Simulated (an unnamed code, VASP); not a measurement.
**AlN in VASP and in the unnamed code**

```
Al N
1.0
     3.24867    0.00000    0.00000
    -1.62433    2.81343    0.00000
     0.00000    0.00000    4.06665
Al N
2 2
Direct
  0.33333 0.66667 0.77188
  0.66667 0.33333 0.27188
  0.33333 0.66667 0.20786
  0.66667 0.33333 0.70786
```

Change from the starting cell: mode 4 frozen in at -0.173 Å, equal normal strain along x, y and z -0.0083.

Alike in both runs: task single point; functional LDA; k mesh 9 × 9 × 6; occupations gaussian, width 0.05 eV; no spin polarisation.

```csv
,VASP,unnamed code
version,VASP 6.6.1,unnamed code
potentials or method,"VASP PAW LDA potentials, release 64 (Al, N), cutoff 520 eV","scalar-relativistic, plane waves, PAW"
valence electrons in the cell,16,16
```

|  | VASP | unnamed code | unnamed code less VASP |
| --- | --- | --- | --- |
| gap on the k mesh at the Fermi level (eV) | 4.09 | 4.08 | -0.005 |
| least direct gap on the mesh (eV) | 4.09 | 4.08 | -0.005 |
| pressure (GPa) | 15.3 | 14.4 | -0.88 |
| traceless stress, the component that is largest in VASP (GPa) | 26.77 | 26.38 | -0.395 |
| rms of the force components (eV/Å) | 1.211 | 1.175 | -0.0355 |

LDA's correlation is that of Perdew and Zunger in VASP and of Perdew and Wang (1992) in the unnamed code. Atom by atom the forces differ by 0.035 eV/Å (rms over components).

Run times:

|  | VASP | unnamed code |
| --- | --- | --- |
| wall time | not given | 1.3 s |
| run on | 1 core | 1 thread |
| processor | Intel Xeon 8259CL | AMD EPYC 9R45 (Zen 5) |
| launch command | `mpirun -np 1 vasp_std > vasp.out` | `dft run input.yaml --threads 1 --pin off --max-ram 2048MiB --backend cpu --events-out ev --progress --plain --runs-dir out` |

Each time is that of a single run on a shared host, so it is rough. A time includes anything else that the run computed. The unnamed code was a development build. These times show the scale of the cost.
